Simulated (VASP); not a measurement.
Crystal: Ta4H3.

```
Ta H
1.0
    -2.93137    2.93137    2.93137
     2.93137   -2.93137    2.93137
     2.93137    2.93137   -2.93137
Ta H
4 3
Direct
  0.50000 0.50000 0.50000
  0.00000 0.00000 0.50000
  0.00000 0.50000 0.00000
  0.50000 0.00000 0.00000
  0.00000 0.50000 0.50000
  0.50000 0.00000 0.50000
  0.50000 0.50000 0.00000
```

The cell was generated, and may not be a known phase.

| Property | Result |
| --- | --- |
| Program | VASP 6.6.1 |
| Task | relaxation of cell and atoms |
| Functional | PBE |
| Potentials or basis | VASP PAW PBE potentials, release 64 (Ta_pv, H) |
| Cutoff | 500 eV |
| k mesh | 4 × 4 × 4 |
| Occupations | gaussian, width 0.2 eV |
| Spin | no spin polarisation |

At the start: pressure -19.6 GPa; volume 14.39 Å³/atom.

Question: Where does the relaxation end?

Answer: Over 3 steps the energy falls by 147.4 meV/atom and the volume is 12.30 Å³/atom (-14.6 %); space group Im-3m (No. 229, to 0.1 Å) before and after.

The path:
| step | energy change (eV) | largest force (eV/Å) | pressure (GPa) | volume (Å³) |
| --- | --- | --- | --- | --- |
| 1 | 0.0000 | 0.0000 | -19.58 | 100.76 |
| 2 | -0.4786 | 0.0000 | 22.14 | 77.23 |
| 3 | -1.0318 | 0.0000 | -0.28 | 86.09 |

Final structure:
```yaml
crystal:
  lattice:
    - [-2.78164, 2.78164, 2.78164]
    - [2.78164, -2.78164, 2.78164]
    - [2.78164, 2.78164, -2.78164]
  atoms:
    - { symbol: Ta, position: [0.50000, 0.50000, 0.50000] }
    - { symbol: Ta, position: [0.00000, 0.00000, 0.50000] }
    - { symbol: Ta, position: [0.00000, 0.50000, 0.00000] }
    - { symbol: Ta, position: [0.50000, 0.00000, 0.00000] }
    - { symbol: H, position: [0.00000, 0.50000, 0.50000] }
    - { symbol: H, position: [0.50000, 0.00000, 0.50000] }
    - { symbol: H, position: [0.50000, 0.50000, 0.00000] }
```

Caveat: the k points lie up to 0.40 Å⁻¹ apart in the final cell, too coarse for converged energies and pressures of a metal; an odd number of electrons without spin polarisation forces a metal; a magnetic or distorted state may lie lower.

Run time: the PBE cell relaxation behind this (7 atoms in its input) took 92 s (wall time) on one MPI rank of Intel Xeon 8481C. The command was `mpirun -np 1 vasp_std > vasp.out`. The host was shared with other jobs, which can slow a run.
